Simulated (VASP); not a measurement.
Crystal: KSbF3.

```
CELL_PARAMETERS angstrom
4.04321 0.00000 0.00000
0.00000 4.04321 0.00000
0.00000 0.00000 4.04321
ATOMIC_POSITIONS crystal
K 0.00000 0.00000 0.00000
Sb 0.50000 0.50000 0.50000
F 0.50000 0.50000 0.00000
F 0.00000 0.50000 0.50000
F 0.50000 0.00000 0.50000
```

| Quantity | Value |
| --- | --- |
| Program | VASP 6.6.1 |
| Task | relaxation of cell and atoms |
| Functional | PBE |
| Potentials or basis | VASP PAW PBE potentials, release 64 (K_sv, Sb, F) |
| Cutoff | 600 eV |
| k mesh | 6 × 6 × 6 |
| Occupations | gaussian, width 0.1 eV |
| Spin | no spin polarisation |

At the start: pressure 58.4 GPa; volume 13.22 Å³/atom.

Problem. How do energy, volume and symmetry change on relaxing?

Solution. Over 4 steps the energy falls by 920.5 meV/atom and the volume is 20.38 Å³/atom (+54.1 %); space group Pm-3m (No. 221, to 0.1 Å) before and after.

The path:
```tsv
step	energy change (eV)	largest force (eV/Å)	pressure (GPa)	volume (Å³)
1	0.0000	0.0000	58.37	66.10
2	-3.8366	0.0000	-10.29	123.70
3	-4.5979	0.0000	1.01	100.27
4	-4.6027	0.0000	-0.04	101.88
```

Final structure:
```xyz
5
Lattice="4.6705 0.0000 0.0000 0.0000 4.6705 0.0000 0.0000 0.0000 4.6705" Properties=species:S:1:pos:R:3 pbc="T T T"
K     0.0000    0.0000    0.0000
Sb    2.3353    2.3353    2.3353
F     2.3353    2.3353    0.0000
F     0.0000    2.3353    2.3353
F     2.3353    0.0000    2.3353
```

Caveat: the volume moved by over 15 % at a fixed basis, so the end points are rough; an odd number of electrons without spin polarisation forces a metal; a magnetic or distorted state may lie lower.

Run time: the PBE cell relaxation behind this (5 atoms in its input) took 1.9 min (wall time) on one MPI rank of AMD EPYC 7R43 (Zen 3). Command: `mpirun -np 1 vasp_std > vasp.out`. The host was shared with other jobs.
